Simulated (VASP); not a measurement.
# SiO2 (P1) in VASP: further runs

Runs on SiO2. Level: PBE+D3(BJ). Tasks: single point.

All numbers are computed with VASP 6.6.1; they aren't measurements. Logs are shortened: lines on timing, memory, paths and dates and some standing lists are left out, and cuts for length are marked.

## 1. The cell of the first run

The typed cell holds 9 atoms: a = 4.915 Å, b = 4.915 Å, c = 5.422 Å, α = 90.00°, β = 90.00°, γ = 120.00°.

## 2. Single point, PBE+D3(BJ)

INCAR

```
SYSTEM = SiO2
ALGO = Normal
EDIFF = 1E-6
ENCUT = 600
GGA = PE
GGA_COMPAT = .FALSE.
ISIF = 2
ISMEAR = -5
ISYM = 0
IVDW = 12
LASPH = .TRUE.
LCHARG = .FALSE.
LREAL = .FALSE.
LWAVE = .FALSE.
NBANDS = 34
NELM = 120
PREC = Accurate
SIGMA = 0.05
```

KPOINTS

```
k-points
0
G
  6 6 4
  0 0 0
```

POSCAR

```
SiO2
1.0
    4.9152816797      0.0000000000      0.0000000000
   -2.4576408399      4.2567588014      0.0000000000
    0.0000000000      0.0000000000      5.4220874377
Si O
3 6
Direct
    0.4656200214      0.0035109264      0.6678259013
    0.0044274116      0.4672382059      0.3318714944
    0.5309901674      0.5300736822      0.0003026043
    0.2800832146      0.4073499470      0.2271025797
    0.5748665274      0.8586856392      0.8930218818
    0.1399119718      0.7419499576      0.5405605522
    0.4015324570      0.2738928776      0.7776728932
    0.8618891998      0.5739345062      0.1030364737
    0.7398952025      0.1427426854      0.4586056194
```

Potentials or basis: VASP PAW PBE potentials, release 64 (Si, O).

Command:

```
> cat potpaw_PBE.64/Si/POTCAR potpaw_PBE.64/O/POTCAR > POTCAR
> mpirun -np 1 vasp_std > vasp.out
```

OUTCAR:

```text
SYSTEM = SiO2
   EDIFF = 1E-6
   ENCUT = 600
   GGA = PE
   ISIF = 2
   ISMEAR = -5
   ISYM = 0
   IVDW = 12
   LASPH = .TRUE.
   LREAL = .FALSE.
   NELM = 120
   PREC = Accurate
 IVDW          = 12

 ion  position               nearest neighbor table
   1  0.466  0.004  0.668-   6 1.62   7 1.62   9 1.63   5 1.63   3 3.04   2 3.07   2 3.08   3 3.08

   2  0.004  0.467  0.332-   9 1.62   4 1.63   6 1.63   8 1.63   3 3.04   1 3.07   3 3.08   1 3.08

   3  0.531  0.530  0.000-   5 1.63   7 1.63   8 1.63   4 1.63   1 3.04   2 3.04   2 3.08   1 3.08

   4  0.280  0.407  0.227-   2 1.63   3 1.63
   5  0.575  0.859  0.893-   3 1.63   1 1.63
   6  0.140  0.742  0.541-   1 1.62   2 1.63
   7  0.402  0.274  0.778-   1 1.62   3 1.63
   8  0.862  0.574  0.103-   3 1.63   2 1.63
   9  0.740  0.143  0.459-   2 1.62   1 1.63

IMPORTANT INFORMATION: All symmetrisations will be switched off!
NOSYMM: (Re-)initialisation of all symmetry stuff for point group C_1.

----------------------------------------------------------------------------------------

                                     Primitive cell

  volume of cell :     113.4472

  direct lattice vectors                    reciprocal lattice vectors
     4.915281680  0.000000000  0.000000000     0.203447140  0.117460261  0.000000000
    -2.457640840  4.256758801  0.000000000     0.000000000  0.234920522  0.000000000
     0.000000000  0.000000000  5.422087438     0.000000000  0.000000000  0.184430814

  length of vectors
     4.915281680  4.915281680  5.422087438     0.234920522  0.234920522  0.184430814

  position of ions in fractional coordinates (direct lattice)
     0.465620021  0.003510926  0.667825901
     0.004427412  0.467238206  0.331871494
     0.530990167  0.530073682  0.000302604
     0.280083215  0.407349947  0.227102580
     0.574866527  0.858685639  0.893021882
     0.139911972  0.741949958  0.540560552
     0.401532457  0.273892878  0.777672893
     0.861889200  0.573934506  0.103036474
     0.739895203  0.142742685  0.458605619

  ion indices of the primitive-cell ions
   primitive index   ion index
                 1           1
                 2           2
                 3           3
                 4           4
                 5           5
                 6           6
                 7           7
                 8           8
                 9           9

----------------------------------------------------------------------------------------

 KPOINTS: k-points

Automatic generation of k-mesh.
 Grid dimensions read from file:
 generate k-points for:    6    6    4

 Generating k-lattice:

  Cartesian coordinates                     Fractional coordinates (reciprocal lattice)
     0.033907857  0.019576710  0.000000000     0.166666667  0.000000000  0.000000000
     0.000000000  0.039153420  0.000000000     0.000000000  0.166666667  0.000000000
     0.000000000  0.000000000  0.046107704     0.000000000  0.000000000  0.250000000

  Length of vectors
     0.039153420  0.039153420  0.046107704

  Shift w.r.t. Gamma in fractional coordinates (k-lattice)
     0.000000000  0.000000000  0.000000000

 TETIRR: Found    432 inequivalent tetrahedra from      864

 Subroutine IBZKPT returns following result:
 ===========================================

 Found     76 irreducible k-points:

 Following reciprocal coordinates:
            Coordinates               Weight
  0.000000  0.000000  0.000000      1.000000
  0.166667  0.000000  0.000000      2.000000
  0.000000  0.166667  0.000000      2.000000
 -0.166667  0.166667  0.000000      2.000000
  0.333333 -0.000000  0.000000      2.000000
  0.000000  0.333333  0.000000      2.000000
[... 16 lines left out ...]
  0.000000  0.166667  0.250000      2.000000
 -0.166667  0.166667  0.250000      2.000000
 [... further k-points ...]
   k-points           NKPTS =     76   k-points in BZ     NKDIM =     76   number of bands    NBANDS=     34
   number of dos      NEDOS =    301   number of ions     NIONS =      9
   total plane-waves  NPLWV =  76800
   dimension x,y,z NGX =    40 NGY =   40 NGZ =   48
   dimension x,y,z NGXF=    80 NGYF=   80 NGZF=   96
   ions per type =               3   6
   NGX,Y,Z   is equivalent  to a cutoff of  13.53, 13.53, 14.72 a.u.
   NGXF,Y,Z  is equivalent  to a cutoff of  27.06, 27.06, 29.43 a.u.
 SYSTEM =  SiO2
   PREC   = accura    normal or accurate (medium, high low for compatibility)
   ISTART =      0    job   : 0-new  1-cont  2-samecut
   ICHARG =      2    charge: 1-file 2-atom 10-const
   ISPIN  =      1    spin polarized calculation?
   LNONCOLLINEAR =      F non collinear calculations
   LSORBIT =      F    spin-orbit coupling
   LASPH  =      T    aspherical Exc in radial PAW
   ENCUT  =  600.0 eV  44.10 Ry    6.64 a.u.   9.82  9.82 10.83*2*pi/ulx,y,z
   NELM   =    120;   NELMIN=  2; NELMDL= -5     # of ELM steps
   EDIFF  = 0.1E-05   stopping-criterion for ELM
   LREAL  =      F    real-space projection
   EDIFFG = 0.1E-04   stopping-criterion for IOM
   NSW    =      0    number of steps for IOM
   IBRION =     -1    ionic relax: 0-MD 1-quasi-New 2-CG
   NFREE  =      0    steps in history (QN), initial steepest desc. (CG)
   ISIF   =      2    stress and relaxation
   ISYM   =      0    0-nonsym 1-usesym 2-fastsym
   POTIM  = 0.5000    time-step for ionic-motion
   TEBEG  =    0.0;   TEEND  =   0.0 temperature during run
   PSTRESS=    0.0 pullay stress
   NELECT =      48.0000    total number of electrons
   NUPDOWN=      -1.0000    fix difference up-down
   EMIN   =  10.00;   EMAX   =-10.00  energy-range for DOS
   EFERMI =   0.00;   METHOD = LEGACY
   ISMEAR =    -5;   SIGMA  =   0.05  broadening in eV -4-tet -1-fermi 0-gaus
   EFERMI_NEDOS =   21; number of points for ismear=-14 and -15
   IALGO  =     38    algorithm
   IMIX   =      4    mixing-type and parameters
     AMIX     =   0.40;   BMIX     =  1.00
     AMIX_MAG =   1.60;   BMIX_MAG =  1.00
  volume/ion in A,a.u.               =      12.61        85.06
  Fermi-wavevector in a.u.,A,eV,Ry     =   1.229015  2.322502 20.551306  1.510478
  Thomas-Fermi vector in A             =   2.363919
   LORBIT       =      0    0 simple, 1 ext, 2 COOP (PROOUT), +10 PAW based schemes
   GGA     = PE    functional components
   LHFCALC =     F    Hartree Fock is set to
   AEXX    =    0.0000 exact exchange contribution
   IVDW    =    12    specifies the selected vdW correction
   LEPSILON=     F    determine dielectric tensor
   LRPA    =     F    only Hartree local field effects (RPA)
 non-spin polarized calculation
 Fermi weights with tetrahedron method with Bloechl corrections
  energy-cutoff  :      600.00
  volume of cell :      113.45
 maximum number of plane-waves:      3800
   NGX = 19   NGY = 19   NGZ = 21

 number of electron      47.9999995 magnetization

 Free energy of the ion-electron system (eV)
  ---------------------------------------------------
  ext. energy  EPLUGINS =         0.00000000
  ---------------------------------------------------
  free energy    TOTEN  =       -71.09025992 eV

  energy without entropy =      -71.09025992  energy(sigma->0) =      -71.09025992

 E-fermi :   1.1279     XC(G=0):  -9.2409

 val. band max:        1.1239361200   @ k =   0.5000   0.5000   0.0000
 cond. band min:       6.8936827099   @ k =   0.0000   0.0000   0.0000
 fundamental gap:      5.7697465899
 Fermi energy:         1.1278922740

 k-point     1 :       0.0000    0.0000    0.0000
  band No.  band energies     occupation
      1     -18.2171      2.00000
      2     -16.7214      2.00000
      3     -16.7168      2.00000
      4     -16.1058      2.00000
      5     -16.0741      2.00000
      6     -16.0399      2.00000
[... 26 lines left out ...]
     33      13.2943      0.00000
     34      13.4044      0.00000

 k-point     2 :       0.1667    0.0000    0.0000
  band No.  band energies     occupation
      1     -18.1362      2.00000
      2     -16.8058      2.00000
      3     -16.7074      2.00000
      4     -16.1265      2.00000
      5     -16.0925      2.00000
      6     -16.0493      2.00000
[... 26 lines left out ...]
     33      13.1944      0.00000
     34      13.3553      0.00000

 k-point     3 :       0.0000    0.1667    0.0000
  band No.  band energies     occupation
      1     -18.1362      2.00000
      2     -16.8036      2.00000
      3     -16.7112      2.00000
      4     -16.1240      2.00000
      5     -16.0868      2.00000
      6     -16.0559      2.00000
[... 26 lines left out ...]
     33      13.2031      0.00000
     34      13.3399      0.00000

 k-point     4 :      -0.1667    0.1667    0.0000
  band No.  band energies     occupation
      1     -18.1348      2.00000
      2     -16.8064      2.00000
      3     -16.7051      2.00000
      4     -16.1435      2.00000
      5     -16.0863      2.00000
      6     -16.0426      2.00000
[... 26 lines left out ...]
     33      13.1757      0.00000
     34      13.3642      0.00000

 k-point     5 :       0.3333   -0.0000    0.0000
  band No.  band energies     occupation
      1     -17.9194      2.00000
      2     -17.0482      2.00000
      3     -16.6880      2.00000
      4     -16.1520      2.00000
      5     -16.1237      2.00000
      6     -16.0690      2.00000
[... 621 lines left out ...]
 k-point    22 :       0.1667    0.0000    0.2500
  band No.  band energies     occupation
      1     -18.0235      2.00000
      2     -17.2429      2.00000
      3     -16.3676      2.00000
      4     -16.1352      2.00000
      5     -16.0796      2.00000
      6     -16.0601      2.00000
[... 26 lines left out ...]
     33      13.0822      0.00000
     34      13.4482      0.00000

 k-point    23 :       0.0000    0.1667    0.2500
  band No.  band energies     occupation
      1     -18.0219      2.00000
      2     -17.2469      2.00000
      3     -16.3729      2.00000
      4     -16.1148      2.00000
      5     -16.0885      2.00000
      6     -16.0633      2.00000
[... 26 lines left out ...]
     33      13.2910      0.00000
     34      13.4329      0.00000

 k-point    24 :      -0.1667    0.1667    0.2500
  band No.  band energies     occupation
      1     -18.0176      2.00000
      2     -17.2535      2.00000
      3     -16.3674      2.00000
      4     -16.1179      2.00000
      5     -16.1043      2.00000
      6     -16.0480      2.00000
[... 26 lines left out ...]
     33      13.2363      0.00000
     34      13.4626      0.00000

 [... further k-points ...]

------------------------ aborting loop because EDIFF is reached ----------------------------------------

 Edisp (eV)   -1.28439

 E8    (eV) :    -0.4358

  FORCE on cell =-STRESS in cart. coord.  units (eV):
  Direction    XX          YY          ZZ          XY          YZ          ZX
  --------------------------------------------------------------------------------------
  -------------------------------------------------------------------------------------
  Total      -0.87938     0.11580    -0.43995     0.50097     0.51998    -0.62419
  in kB     -12.41922     1.63542    -6.21320     7.07497     7.34348    -8.81526
  external pressure =       -5.67 kB  Pullay stress =        0.00 kB

 VOLUME and BASIS-vectors are now :
 -----------------------------------------------------------------------------
  energy-cutoff  :      600.00
  volume of cell :      113.45
      direct lattice vectors                 reciprocal lattice vectors
     4.915281680  0.000000000  0.000000000     0.203447140  0.117460261  0.000000000
    -2.457640840  4.256758801  0.000000000     0.000000000  0.234920522  0.000000000
     0.000000000  0.000000000  5.422087438     0.000000000  0.000000000  0.184430814

 POSITION                                       TOTAL-FORCE (eV/Angst)
 -----------------------------------------------------------------------------------
      2.28002      0.01495      3.62101         0.012377     -0.051699     -0.042519
     -1.12654      1.98892      1.79944        -0.051966     -0.007868      0.033546
      1.30724      2.25640      0.00164         0.036230      0.055487      0.008140
      0.37557      1.73399      1.23137        -0.041983      0.039180     -0.060983
      0.71529      3.65522      4.84204         0.046355      0.003120     -0.072241
     -1.13574      3.15830      2.93097         0.076280     -0.087031      0.018892
      1.30051      1.16590      4.21661         0.059638      0.005757      0.031480
      2.82590      2.44310      0.55867        -0.043638      0.036139      0.108648
      3.28598      0.60762      2.48660        -0.093294      0.006914     -0.024964
 -----------------------------------------------------------------------------------
    total drift:                                0.000097      0.000265     -0.001321

  FREE ENERGIE OF THE ION-ELECTRON SYSTEM (eV)
  ---------------------------------------------------
  free  energy   TOTEN  =       -72.3746519726 eV

  energy  without entropy=      -72.3746519726  energy(sigma->0) =      -72.37465197
```

Run time: 6.3 min. Hardware: 1 thread of Oxide Virtual Turin-like, shared host; peak memory 0.4 GiB.

What came out:

- Free energy: -72.3747 eV
- Pressure: -0.6 GPa
- Largest force: 0.123 eV/Å
- Band gap on the k mesh: 5.77 eV (least direct gap 6.03 eV)
- Dispersion energy per atom: -0.143 eV

Forces on the atoms (eV/Å):
```
Si   0.012 -0.052 -0.043
Si  -0.052 -0.008  0.034
Si   0.036  0.055  0.008
O   -0.042  0.039 -0.061
O    0.046  0.003 -0.072
O    0.076 -0.087  0.019
O    0.060  0.006  0.031
O   -0.044  0.036  0.109
O   -0.093  0.007 -0.025
```

Levels at points of the mesh, in eV from the valence-band top:
| k point | band 21 | band 22 | band 23 | band 24 | band 25 | band 26 | band 27 | band 28 |
| --- | --- | --- | --- | --- | --- | --- | --- | --- |
| (0.00, 0.00, 0.00) | -1.03 | -0.87 | -0.35 | -0.26 | 5.77 | 9.09 | 9.19 | 9.61 |
| (0.50, 0.00, 0.00) | -1.01 | -0.72 | -0.31 | -0.12 | 8.02 | 8.80 | 9.38 | 9.51 |
| (0.00, 0.50, 0.00) | -1.01 | -0.71 | -0.31 | -0.16 | 8.00 | 8.79 | 9.38 | 9.52 |
| (0.50, 0.50, 0.00) | -1.00 | -0.78 | -0.29 | 0.00 | 8.05 | 8.82 | 9.41 | 9.45 |
| (0.00, 0.00, 0.50) | -1.26 | -0.42 | -0.24 | -0.10 | 7.68 | 7.79 | 9.01 | 9.38 |
| (0.50, 0.00, 0.50) | -0.95 | -0.87 | -0.60 | -0.21 | 8.49 | 9.10 | 9.48 | 9.75 |
| (0.00, 0.50, 0.50) | -0.99 | -0.86 | -0.60 | -0.22 | 8.45 | 9.13 | 9.47 | 9.77 |
| (0.50, 0.50, 0.50) | -0.93 | -0.80 | -0.62 | -0.18 | 8.63 | 9.00 | 9.53 | 9.71 |

A k mesh can miss the band edges. PBE gaps usually lie below the measured ones, often by a third to a half.

## 3. Single point, PBE+D3(BJ) (atoms displaced along a vibrational mode)

INCAR

```
SYSTEM = SiO2
ALGO = Normal ; EDIFF = 1E-6
ENCUT = 600 ; GGA = PE
GGA_COMPAT = .FALSE. ; ISIF = 2
ISMEAR = 0 ; IVDW = 12
LASPH = .TRUE. ; LCHARG = .FALSE.
LREAL = .FALSE. ; LWAVE = .FALSE.
NBANDS = 34 ; NELM = 120
PREC = Accurate ; SIGMA = 0.05
```

KPOINTS is that of step 2.

POSCAR

```
SiO2
1.0
    4.9152816797      0.0000000000      0.0000000000
   -2.4576408399      4.2567588014      0.0000000000
    0.0000000000      0.0000000000      5.4220874377
Si O
3 6
Direct
    0.4666180676     -0.0035109264      0.6655074320
   -0.0044274116      0.4649998831      0.3347951723
    0.5367717436      0.5376882288     -0.0003026043
    0.2678850312      0.4129470088      0.2133540961
    0.6048365168      0.8689856508      0.8807681273
    0.1324167382      0.7100817966      0.5665627903
    0.4187644988      0.2740753682      0.7818704310
    0.8657820902      0.6057685380      0.1231735172
    0.7121365517      0.1295860246      0.4342710381
```

Potentials or basis: VASP PAW PBE potentials, release 64 (Si, O).

Command:

```
> cat potpaw_PBE.64/Si/POTCAR potpaw_PBE.64/O/POTCAR > POTCAR
> mpirun -np 1 vasp_std > vasp.out
```

Run time: 5.8 min. Hardware: 1 thread of Oxide Virtual Turin-like, shared host; peak memory 0.39 GiB.

It converged, with:

```
Free energy                : -72.3751 eV
Pressure                   : -0.6 GPa
Largest force              : 0.147 eV/Å
Band gap on the k mesh     : 5.80 eV (least direct gap 6.02 eV)
Dispersion energy per atom : -0.143 eV
```

Forces in eV/Å, atoms in the order of the input:
```
Si  -0.030 -0.001 -0.017
Si   0.016  0.007  0.003
Si   0.018 -0.002  0.015
O    0.031  0.018  0.015
O   -0.078 -0.042 -0.005
O    0.027  0.060 -0.131
O   -0.022  0.006  0.009
O    0.019 -0.108 -0.004
O    0.021  0.062  0.114
```

Stress tensor (GPa, compression positive):
```
 0.20 -0.93  0.77
-0.93 -1.27 -0.72
 0.77 -0.72 -0.63
```

Levels at points of the mesh, in eV from the valence-band top:
| k point | band 20 | band 21 | band 22 | band 23 | band 24 | band 25 | band 26 | band 27 | band 28 | band 29 |
| --- | --- | --- | --- | --- | --- | --- | --- | --- | --- | --- |
| (0.00, 0.00, 0.00) | -1.04 | -1.00 | -0.84 | -0.34 | -0.22 | 5.80 | 9.11 | 9.23 | 9.65 | 9.82 |
| (0.50, 0.00, 0.00) | -1.07 | -0.98 | -0.73 | -0.28 | -0.03 | 8.07 | 8.84 | 9.40 | 9.52 | 10.44 |
| (0.00, 0.50, 0.00) | -1.08 | -0.98 | -0.74 | -0.27 | 0.00 | 8.07 | 8.84 | 9.41 | 9.51 | 10.42 |
| (0.50, 0.50, 0.00) | -1.07 | -0.99 | -0.67 | -0.29 | -0.17 | 8.01 | 8.81 | 9.39 | 9.57 | 10.55 |
| (0.00, 0.00, 0.50) | -1.40 | -1.24 | -0.41 | -0.20 | -0.08 | 7.70 | 7.83 | 9.04 | 9.41 | 9.66 |
| (0.50, 0.00, 0.50) | -1.08 | -0.88 | -0.84 | -0.58 | -0.17 | 8.59 | 9.06 | 9.53 | 9.75 | 9.93 |
| (0.00, 0.50, 0.50) | -1.08 | -0.89 | -0.81 | -0.59 | -0.16 | 8.63 | 9.04 | 9.54 | 9.74 | 9.90 |
| (0.50, 0.50, 0.50) | -1.07 | -1.00 | -0.84 | -0.57 | -0.21 | 8.44 | 9.17 | 9.50 | 9.83 | 10.21 |

Caveat: the cell differs from its parent crystal (atoms displaced along a vibrational mode). A k mesh can miss the band edges.
